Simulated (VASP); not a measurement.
Write the native input for VASP 6.6.1 that does the following.

```yaml
Task: single point
Functional: PBE
Potentials_or_basis: VASP PAW PBE potentials, release 64 (Nb_sv, Pb_d)
Cutoff: 400 eV
k_mesh: 3 × 3 × 3
Occupations: fermi-dirac, width 0.05 eV
Spin: no spin polarisation
Dipole_correction: no
Further_INCAR_settings: ALGO = Normal; EDIFF = 1e-06; NBANDS = 36
```

The structure of NbPb3 lies in POSCAR:

```
NbPb3
1.0
    4.6041550000     -0.0172300000     -0.0205790000
   -0.0172300000      4.6598230000     -0.0408580000
   -0.0205790000     -0.0408580000      4.6234330000
Nb Pb
1 3
Direct
    0.0444650337      0.5205471024      0.5284455424
    0.5239615083      0.0531931668      0.4769172540
    0.4494859677      0.4781098461      0.0128399360
    0.0202991197      0.0339740668      0.0215229350
```

These files were run (other wordings do the same):

INCAR

```
  ALGO = Normal
  EDIFF = 1E-6
  ENCUT = 400
  GGA = PE
  GGA_COMPAT = False
  ISIF = 2
  ISMEAR = -1
  LASPH = True
  LCHARG = False
  LREAL = False
  LWAVE = False
  NBANDS = 36
  NELM = 120
  PREC = Accurate
  SIGMA = 0.05
```

KPOINTS

```
k-points
0
Gamma
  3 3 3
```

Potentials or basis: VASP PAW PBE potentials, release 64 (Nb_sv, Pb_d).

Run with:

```sh
$ cat potpaw_PBE.64/Nb_sv/POTCAR potpaw_PBE.64/Pb_d/POTCAR > POTCAR
$ mpirun -np 1 vasp_std > vasp.out
```

Results of the run:

```
Pressure               : 7.5 GPa
Largest force          : 2.309 eV/Å
Band gap on the k mesh : zero (an odd number of electrons rules out a gap without spin polarisation)
```

Caveat: the k points lie up to 0.45 Å⁻¹ apart, too coarse for converged energies and pressures of a metal; spin-orbit coupling is left out, which moves the levels of the heavy elements; forces of over 1 eV/Å act on the atoms, so gaps and moduli don't describe the material at rest.

Run time: 31 s on 1 thread of Intel(R) Xeon(R) Platinum 8259CL CPU @ 2.50GHz (Skylake/Cascade Lake) (shared host), peak memory 0.18 GiB.
